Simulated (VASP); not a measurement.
Crystal: TiTe.

```
CELL_PARAMETERS angstrom
3.63109 0.00000 0.00000
0.00000 3.63109 0.00000
0.00000 0.00000 3.63109
ATOMIC_POSITIONS crystal
Ti 0.00000 0.00000 0.00000
Te 0.50000 0.50000 0.50000
```

Base run:

| Property | Result |
| --- | --- |
| Program | VASP 6.6.1 |
| Functional | LDA |
| Potentials or basis | VASP PAW LDA potentials, release 64 (Ti_sv, Te) |
| Cutoff | 500 eV |
| k mesh | 7 × 7 × 7 |
| Occupations | fermi-dirac, width 0.05 eV |
| Spin | no spin polarisation |
| Hubbard terms | Ti d U = 8.0 eV |

Its results: band gap on the k mesh zero (bands 9 and 10 overlap by 1.72 eV); pressure -10.4 GPa.

Q: The run is repeated on the same cell with these changes: hubbard terms from Ti d U = 8.0 eV to Ti d U = 1.0 eV. What comes out?

A: Band gap on the k mesh zero (bands 9 and 10 overlap by 1.77 eV); pressure -15.5 GPa.

Caveats: the cell stands under tension; spin-orbit coupling is left out, which moves the levels of the heavy elements; U without spin polarisation on a metal has little footing; the U is typed as a test and isn't derived for this compound.

Of two timed runs behind this (LDA+U single point; inputs of 2 atoms), the shorter needed 8.2 s of wall time and the longer 18 s, on one MPI rank of Intel Xeon 8481C. Launch command: `mpirun -np 1 vasp_std > vasp.out`. The hosts were shared with other jobs, which can slow a run.
